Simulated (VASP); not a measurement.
# Pt (Im-3m) in VASP: notebook

Pt is run at these levels: LDA, PBEsol+D3(BJ), BLYP+D3(BJ); tasks: relaxation of cell and atoms.

All numbers are computed with VASP 6.6.1; they aren't measurements. Logs are shortened: lines on timing, memory, paths and dates and some standing lists are left out, and cuts for length are marked.

**1. The cell of the first run**

It takes space group Im-3m (No. 229, cubic). Conventional cell: a = 3.168 Å, b = 3.168 Å, c = 3.168 Å, α = 90.00°, β = 90.00°, γ = 90.00°. Within 3.6 Å of Pt (site symmetry m-3m) lie 14 Pt at 2.74 to 3.17 Å.

This isn't the form of Pt at room conditions, which is fcc.

**2. Relaxation of cell and atoms, LDA**

Input file INCAR:

```
PREC = Accurate ; ENCUT = 500
EDIFF = 1E-7 ; ISMEAR = -1
SIGMA = 0.1 ; LREAL = False
LASPH = True ; NELM = 120
ALGO = Normal ; ISIF = 3
LWAVE = False ; LCHARG = False
GGA = CA ; IBRION = 2
NSW = 50 ; EDIFFG = -0.02
GGA_COMPAT = False ; NELMIN = 4
```

Input file KPOINTS:

```
regular mesh
0
Gamma
  13 13 13
```

Input file POSCAR:

```
Pt
1.0
   -1.5842200000      1.5842200000      1.5842200000
    1.5842200000     -1.5842200000      1.5842200000
    1.5842200000      1.5842200000     -1.5842200000
Pt
1
Direct
    0.0000000000      0.0000000000      0.0000000000
```

Potentials or basis: VASP PAW LDA potentials, release 64 (Pt).

Run with:

```
$ cat potpaw_LDA.64/Pt/POTCAR > POTCAR
$ mpirun -np 1 vasp_std > vasp.out
```

OUTCAR:

```text
PREC = Accurate
   ENCUT = 500
   EDIFF = 1E-7
   ISMEAR = -1
   LREAL = False
   LASPH = True
   NELM = 120
   ISIF = 3
   GGA = CA
   IBRION = 2
   NSW = 50
   EDIFFG = -0.02
   NELMIN = 4

 ion  position               nearest neighbor table
   1  0.000  0.000  0.000-

  LATTYP: Found a body centered cubic cell.
 ALAT       =     3.1684400000

  Lattice vectors:

 A1 = (  -1.5842200000,   1.5842200000,   1.5842200000)
 A2 = (   1.5842200000,  -1.5842200000,   1.5842200000)
 A3 = (   1.5842200000,   1.5842200000,  -1.5842200000)

Analysis of symmetry for initial positions (statically):
=====================================================================
 Subroutine PRICEL returns:
 Original cell was already a primitive cell.

 Routine SETGRP: Setting up the symmetry group for a
 body centered cubic supercell.

 Subroutine GETGRP returns: Found 48 space group operations
 (whereof 48 operations were pure point group operations)
 out of a pool of 48 trial point group operations.

The static configuration has the point symmetry O_h .

Analysis of symmetry for dynamics (positions and initial velocities):
=====================================================================
 Subroutine PRICEL returns:
 Original cell was already a primitive cell.

 Routine SETGRP: Setting up the symmetry group for a
 body centered cubic supercell.

 Subroutine GETGRP returns: Found 48 space group operations
 (whereof 48 operations were pure point group operations)
 out of a pool of 48 trial point group operations.

The dynamic configuration has the point symmetry O_h .

 Subroutine INISYM returns: Found 48 space group operations
 (whereof 48 operations are pure point group operations),
 and found     1 'primitive' translations

----------------------------------------------------------------------------------------

                                     Primitive cell

  volume of cell :      15.9040

  direct lattice vectors                    reciprocal lattice vectors
    -1.584220000  1.584220000  1.584220000     0.000000000  0.315612731  0.315612731
     1.584220000 -1.584220000  1.584220000     0.315612731  0.000000000  0.315612731
     1.584220000  1.584220000 -1.584220000     0.315612731  0.315612731  0.000000000

  length of vectors
     2.743949530  2.743949530  2.743949530     0.446343804  0.446343804  0.446343804

  position of ions in fractional coordinates (direct lattice)
     0.000000000  0.000000000  0.000000000

  ion indices of the primitive-cell ions
   primitive index   ion index
                 1           1

----------------------------------------------------------------------------------------

 KPOINTS: regular mesh

Automatic generation of k-mesh.
 Grid dimensions read from file:
 generate k-points for:   13   13   13

 Generating k-lattice:

  Cartesian coordinates                     Fractional coordinates (reciprocal lattice)
     0.000000000  0.024277902  0.024277902     0.076923077  0.000000000  0.000000000
     0.024277902  0.000000000  0.024277902     0.000000000  0.076923077  0.000000000
     0.024277902  0.024277902  0.000000000     0.000000000  0.000000000  0.076923077

  Length of vectors
     0.034334139  0.034334139  0.034334139

  Shift w.r.t. Gamma in fractional coordinates (k-lattice)
     0.000000000  0.000000000  0.000000000

 Subroutine IBZKPT returns following result:
 ===========================================

 Found     84 irreducible k-points:

 Following reciprocal coordinates:
            Coordinates               Weight
  0.000000  0.000000  0.000000      1.000000
  0.076923  0.000000  0.000000     12.000000
  0.153846  0.000000  0.000000     12.000000
  0.230769  0.000000  0.000000     12.000000
  0.307692  0.000000  0.000000     12.000000
  0.384615  0.000000  0.000000     12.000000
[... 16 lines left out ...]
  0.153846  0.076923  0.076923     24.000000
  0.230769  0.076923  0.076923     24.000000
 [... further k-points ...]
   k-points           NKPTS =     84   k-points in BZ     NKDIM =     84   number of bands    NBANDS=      9
   number of dos      NEDOS =    301   number of ions     NIONS =      1
   total plane-waves  NPLWV =   8000
   dimension x,y,z NGX =    20 NGY =   20 NGZ =   20
   dimension x,y,z NGXF=    40 NGYF=   40 NGZF=   40
   ions per type =               1
   NGX,Y,Z   is equivalent  to a cutoff of  12.12, 12.12, 12.12 a.u.
   NGXF,Y,Z  is equivalent  to a cutoff of  24.23, 24.23, 24.23 a.u.
 SYSTEM =  unknown system
   PREC   = accura    normal or accurate (medium, high low for compatibility)
   ISTART =      0    job   : 0-new  1-cont  2-samecut
   ICHARG =      2    charge: 1-file 2-atom 10-const
   ISPIN  =      1    spin polarized calculation?
   LNONCOLLINEAR =      F non collinear calculations
   LSORBIT =      F    spin-orbit coupling
   LASPH  =      T    aspherical Exc in radial PAW
   ENCUT  =  500.0 eV  36.75 Ry    6.06 a.u.   5.00  5.00  5.00*2*pi/ulx,y,z
   NELM   =    120;   NELMIN=  4; NELMDL= -5     # of ELM steps
   EDIFF  = 0.1E-06   stopping-criterion for ELM
   LREAL  =      F    real-space projection
   EDIFFG = -.2E-01   stopping-criterion for IOM
   NSW    =     50    number of steps for IOM
   IBRION =      2    ionic relax: 0-MD 1-quasi-New 2-CG
   NFREE  =      1    steps in history (QN), initial steepest desc. (CG)
   ISIF   =      3    stress and relaxation
   ISYM   =      2    0-nonsym 1-usesym 2-fastsym
   POTIM  = 0.5000    time-step for ionic-motion
   TEBEG  =    0.0;   TEEND  =   0.0 temperature during run
   PSTRESS=    0.0 pullay stress
   NELECT =      10.0000    total number of electrons
   NUPDOWN=      -1.0000    fix difference up-down
   EMIN   =  10.00;   EMAX   =-10.00  energy-range for DOS
   EFERMI =   0.00;   METHOD = LEGACY
   ISMEAR =    -1;   SIGMA  =   0.10  broadening in eV -4-tet -1-fermi 0-gaus
   EFERMI_NEDOS =   21; number of points for ismear=-14 and -15
   IALGO  =     38    algorithm
   IMIX   =      4    mixing-type and parameters
     AMIX     =   0.40;   BMIX     =  1.00
     AMIX_MAG =   1.60;   BMIX_MAG =  1.00
  volume/ion in A,a.u.               =      15.90       107.33
  Fermi-wavevector in a.u.,A,eV,Ry     =   1.402510  2.650360 26.763132  1.967035
  Thomas-Fermi vector in A             =   2.525265
   LORBIT       =      0    0 simple, 1 ext, 2 COOP (PROOUT), +10 PAW based schemes
   GGA     = CA    functional components
   LHFCALC =     F    Hartree Fock is set to
   AEXX    =    0.0000 exact exchange contribution
   IVDW    =     0    specifies the selected vdW correction
   LEPSILON=     F    determine dielectric tensor
   LRPA    =     F    only Hartree local field effects (RPA)
 conjugate gradient relaxation of ions
 non-spin polarized calculation
  energy-cutoff  :      500.00
  volume of cell :       15.90
 maximum number of plane-waves:       415
   NGX =  9   NGY =  9   NGZ =  9

--------------------------------------- Ionic step        1  -------------------------------------------

 number of electron      10.0000000 magnetization

 Free energy of the ion-electron system (eV)
  ---------------------------------------------------
  ext. energy  EPLUGINS =         0.00000000
  ---------------------------------------------------
  free energy    TOTEN  =        -7.35251520 eV

  energy without entropy =       -7.31377917  energy(sigma->0) =       -7.33314719

 E-fermi :   9.9812     XC(G=0): -13.3764

 val. band max:        9.9804671539   @ k =  -0.3846  -0.4615   0.2308
 cond. band min:      10.0279107452   @ k =  -0.3846   0.3846   0.1538
 fundamental gap:      0.0474435913
 Fermi energy:         9.9812085251

 k-point     1 :       0.0000    0.0000    0.0000
  band No.  band energies     occupation
      1       0.4796      2.00000
      2       6.4617      2.00000
      3       6.4617      2.00000
      4       6.4617      2.00000
      5       8.9770      1.99991
      6       8.9770      1.99991
      7      27.0061      0.00000
      8      27.0061      0.00000
      9      27.0061      0.00000

 k-point     2 :       0.0769    0.0000    0.0000
  band No.  band energies     occupation
      1       0.7184      2.00000
      2       6.3690      2.00000
      3       6.4613      2.00000
      4       6.6525      2.00000
      5       8.8592      1.99997
      6       8.9834      1.99991
      7      27.1106      0.00000
      8      27.1840      0.00000
      9      27.3570      0.00000
[... 391 lines left out ...]
 POSITION                                       TOTAL-FORCE (eV/Angst)
 -----------------------------------------------------------------------------------
      3.10624      0.00000      0.00000        -0.000000      0.000000     -0.000000
 -----------------------------------------------------------------------------------
    total drift:                               -0.000000     -0.000000      0.000000

  FREE ENERGIE OF THE ION-ELECTRON SYSTEM (eV)
  ---------------------------------------------------
  free  energy   TOTEN  =        -7.3992556897 eV

  energy  without entropy=       -7.3641680115  energy(sigma->0) =       -7.38171185

--------------------------------------- Ionic step        5  -------------------------------------------

 number of electron      10.0000000 magnetization

 Free energy of the ion-electron system (eV)
  ---------------------------------------------------
  ext. energy  EPLUGINS =         0.00000000
  ---------------------------------------------------
  free energy    TOTEN  =        -7.39926852 eV

  energy without entropy =       -7.36425120  energy(sigma->0) =       -7.38175986

 E-fermi :  11.1068     XC(G=0): -13.7268

 val. band max:       11.0638455247   @ k =  -0.3846  -0.4615   0.1538
 cond. band min:      11.1099980708   @ k =  -0.3846  -0.4615   0.2308
 fundamental gap:      0.0461525461
 Fermi energy:        11.1068142766

 k-point     1 :       0.0000    0.0000    0.0000
  band No.  band energies     occupation
      1       0.9663      2.00000
      2       7.2433      2.00000
      3       7.2433      2.00000
      4       7.2433      2.00000
      5       9.9915      1.99997
      6       9.9915      1.99997
      7      28.0970      0.00000
      8      28.0970      0.00000
      9      28.0970      0.00000

 k-point     2 :       0.0769    0.0000    0.0000
  band No.  band energies     occupation
      1       1.2196      2.00000
      2       7.1401      2.00000
      3       7.2414      2.00000
      4       7.4520      2.00000
      5       9.8577      1.99999
      6       9.9984      1.99997
      7      28.2223      0.00000
      8      28.3462      0.00000
      9      28.4794      0.00000
[... 286 lines left out ...]
 POSITION                                       TOTAL-FORCE (eV/Angst)
 -----------------------------------------------------------------------------------
     -0.00000      0.00000      0.00000        -0.000000     -0.000000      0.000000
 -----------------------------------------------------------------------------------
    total drift:                                0.000000     -0.000000      0.000000

  FREE ENERGIE OF THE ION-ELECTRON SYSTEM (eV)
  ---------------------------------------------------
  free  energy   TOTEN  =        -7.3992685210 eV

  energy  without entropy=       -7.3642511966  energy(sigma->0) =       -7.38175986

 reached required accuracy - stopping structural energy minimisation
```

It took 48 s on 1 thread of AMD EPYC 7R13, shared host; peak memory 0.14 GiB.

Results:

```
Free energy                           : -7.3993 eV
Relaxed volume                        : 14.97 Å³/atom
Relaxed cell                          : a = 2.689 Å, b = 2.689 Å, c = 2.689 Å, α = 109.47°, β = 109.47°, γ = 109.47°
Space group after relaxing (to 0.1 Å) : Im-3m (No. 229)
Energy gained by relaxing             : 46.8 meV/atom
Ionic steps                           : 5
Pressure after relaxing               : 0.1 GPa
Band gap on the k mesh                : zero (bands 5 and 6 overlap by 2.26 eV)
```

Step by step:
| step | energy change (eV) | largest force (eV/Å) | pressure (GPa) | volume (Å³) |
| --- | --- | --- | --- | --- |
| 1 | 0.0000 | 0.0000 | -15.03 | 15.90 |
| 2 | 0.3949 | 0.0000 | 74.21 | 12.71 |
| 3 | -0.0466 | 0.0000 | -1.12 | 15.03 |
| 4 | -0.0467 | 0.0000 | -0.30 | 14.99 |
| 5 | -0.0468 | 0.0000 | 0.06 | 14.97 |

Final structure:
```cif
data_structure
_symmetry_space_group_name_H-M 'P 1'
_symmetry_Int_Tables_number 1
_cell_length_a 2.6890
_cell_length_b 2.6890
_cell_length_c 2.6890
_cell_angle_alpha 109.471
_cell_angle_beta 109.471
_cell_angle_gamma 109.471
_cell_volume 14.97
loop_
_atom_site_label
_atom_site_type_symbol
_atom_site_fract_x
_atom_site_fract_y
_atom_site_fract_z
_atom_site_occupancy
Pt1 Pt 0.00000 0.00000 0.00000 1
```

Caveat: spin-orbit coupling is left out, which moves the levels of the heavy elements.

**3. Relaxation of cell and atoms, PBEsol+D3(BJ)**

Input file INCAR:

```
ALGO = Normal ; EDIFF = 1E-7
EDIFFG = -0.02 ; ENCUT = 500
GGA = PS ; GGA_COMPAT = F
IBRION = 2 ; ISIF = 3
ISMEAR = -1 ; IVDW = 12
LASPH = T ; LCHARG = F
LREAL = F ; LWAVE = F
NELM = 120 ; NELMIN = 4
NSW = 50 ; PREC = Accurate
SIGMA = 0.1
```

Input file KPOINTS:

```
k-points
0
Gamma
  13 13 13
```

POSCAR is that of step 2.

Potentials or basis: VASP PAW PBE potentials, release 64 (Pt).

Run with:

```
$ cat potpaw_PBE.64/Pt/POTCAR > POTCAR
$ mpirun -np 1 vasp_std > vasp.out
```

Wall time 61 s (1 thread of AMD EPYC 7R13, shared host); peak memory 0.15 GiB.

Results (log left out):

| Property | Result |
| --- | --- |
| Free energy | -7.6164 eV |
| Relaxed volume | 14.78 Å³/atom |
| Relaxed cell | a = 2.678 Å, b = 2.678 Å, c = 2.678 Å, α = 109.47°, β = 109.47°, γ = 109.47° |
| Space group after relaxing (to 0.1 Å) | Im-3m (No. 229) |
| Pressure after relaxing | 0.0 GPa |
| Band gap on the k mesh | zero (bands 5 and 6 overlap by 2.33 eV) |
| Dispersion energy per atom | -0.765 eV |

Final structure:
```yaml
crystal:
  lattice:
    - [-1.54599, 1.54599, 1.54599]
    - [1.54599, -1.54599, 1.54599]
    - [1.54599, 1.54599, -1.54599]
  atoms:
    - { symbol: Pt, position: [0.00000, 0.00000, 0.00000] }
```

Levels at points of the mesh, in eV from the Fermi level:
| k point | band 2 | band 3 | band 4 | band 5 | band 6 | band 7 | band 8 | band 9 |
| --- | --- | --- | --- | --- | --- | --- | --- | --- |
| (0.00, 0.00, 0.00) | -3.92 | -3.92 | -3.92 | -1.15 | -1.15 | 17.00 | 17.00 | 17.00 |

Caveat: the PAW data sets were made with another functional, which shifts forces and pressure a little; spin-orbit coupling is left out, which moves the levels of the heavy elements.

**4. Relaxation of cell and atoms, BLYP+D3(BJ)**

Input file INCAR:

```
SYSTEM = Pt
AGGAC = 1.0 ; AGGAX = 1.0
ALDAC = 0.0 ; ALDAX = 1.0
ALGO = Normal ; EDIFF = 1E-7
EDIFFG = -0.02 ; ENCUT = 500
GGA = B5 ; GGA_COMPAT = .False.
IBRION = 2 ; ISIF = 3
ISMEAR = -1 ; IVDW = 12
LASPH = .True. ; LCHARG = .False.
LREAL = .False. ; LWAVE = .False.
NELM = 120 ; NELMIN = 4
NSW = 50 ; PREC = Accurate
SIGMA = 0.1 ; VDW_A1 = 0.4298
VDW_A2 = 4.2359 ; VDW_S6 = 1.0
VDW_S8 = 2.6996
```

Input file KPOINTS:

```
k-points
0
Gamma
  13 13 13
  0 0 0
```

POSCAR is that of step 3.

Run with:

```
$ cat potpaw_PBE.64/Pt/POTCAR > POTCAR
$ mpirun -np 1 vasp_std > vasp.out
```

Run time: 58 s. Hardware: 1 thread of AMD EPYC 7R13, shared host; peak memory 0.15 GiB.

It converged, with:

- Free energy: -6.6173 eV
- Relaxed volume: 15.65 Å³/atom
- Relaxed cell: a = 2.729 Å, b = 2.729 Å, c = 2.729 Å, α = 109.47°, β = 109.47°, γ = 109.47°
- Space group after relaxing (to 0.1 Å): Im-3m (No. 229)
- Energy gained by relaxing: 3.1 meV/atom
- Ionic steps: 3
- Pressure after relaxing: 0.0 GPa
- Band gap on the k mesh: zero (bands 5 and 6 overlap by 2.12 eV)
- Dispersion energy per atom: -1.742 eV

Step by step:
```tsv
step	energy change (eV)	largest force (eV/Å)	pressure (GPa)	volume (Å³)
1	0.0000	0.0000	-3.81	15.90
2	0.0161	0.0000	10.70	15.05
3	-0.0031	0.0000	-0.05	15.65
```

Final structure:
```xyz
1
Lattice="-1.5758 1.5758 1.5758 1.5758 -1.5758 1.5758 1.5758 1.5758 -1.5758" Properties=species:S:1:pos:R:3 pbc="T T T"
Pt    0.0000    0.0000    0.0000
```

Levels at points of the mesh, in eV from the Fermi level:
| k point | band 1 | band 2 | band 3 | band 4 | band 5 | band 6 | band 7 | band 8 | band 9 |
| --- | --- | --- | --- | --- | --- | --- | --- | --- | --- |
| (0.00, 0.00, 0.00) | -9.51 | -3.62 | -3.62 | -3.62 | -1.09 | -1.09 | 17.29 | 17.29 | 17.29 |

Caveat: the dispersion term is far too large for a dense solid, which distorts pressure and volume; the PAW data sets were made with another functional, which shifts forces and pressure a little; spin-orbit coupling is left out, which moves the levels of the heavy elements.

**5. The runs side by side**

```tsv
level	potentials or basis	gap on the mesh (eV)	pressure (GPa)	relaxed volume (Å³/atom)
LDA	VASP PAW LDA potentials, release 64 (Pt)	none	0.1	14.97
PBEsol+D3(BJ)	VASP PAW PBE potentials, release 64 (Pt)	none	0.0	14.78
BLYP+D3(BJ)	VASP PAW PBE potentials, release 64 (Pt)	none	0.0	15.65
```

Alike in all rows: task relaxation of cell and atoms; no spin polarisation; cell relaxed; k mesh 13 × 13 × 13; cutoff (eV) 500; smearing fermi-dirac 0.1 eV.

Caveats: spin-orbit coupling is left out, which moves the levels of the heavy elements; the PAW data sets were made with another functional, which shifts forces and pressure a little (at least some runs); the dispersion term is far too large for a dense solid, which distorts pressure and volume (at least some runs).

Absolute energies hang on the potentials; compare differences alone.

The gap in the log of VASP goes by the Fermi energy; the results here count the filled bands.